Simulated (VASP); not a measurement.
A run of VASP 6.6.1 is set up as follows.

The input INCAR:

```
  ALGO = Normal
  EDIFF = 1E-7
  ENCUT = 520
  GGA = PS
  ISIF = 2
  ISMEAR = 0
  LASPH = True
  LCHARG = False
  LREAL = False
  LWAVE = False
  NBANDS = 16
  NELM = 80
  PREC = Accurate
  SIGMA = 0.15
```

KPOINTS

```
k-points
0
Gamma
  16 16 16
```

POSCAR

```
ZrS
1.0
    0.0000000000      2.4374900284      2.4374900284
    2.4374900284      0.0000000000      2.4374900284
    2.4374900284      2.4374900284      0.0000000000
Zr S
1 1
Direct
    0.0000000000      0.0000000000      0.0000000000
    0.5000000000      0.5000000000      0.5000000000
```

Potentials or basis: VASP PAW PBE potentials, release 64 (Zr_sv, S).

Command:

```console
$ cat potpaw_PBE.64/Zr_sv/POTCAR potpaw_PBE.64/S/POTCAR > POTCAR
$ mpirun -np 1 vasp_std > vasp.out
```

Problem. Estimate the pressure.

Solution. 38.0 GPa.

Problem. Estimate the band gap on the k mesh.

Solution. Zero (bands 9 and 10 overlap by 3.98 eV).

Caveat: the cell stands under pressure; the PAW data sets were made with another functional, which shifts forces and pressure a little.

The PBEsol single point behind this (2 atoms in its input) took 67 s on one MPI rank of Intel Xeon Platinum 8259CL (Skylake/Cascade Lake). The host was shared with other jobs, which can slow a run.
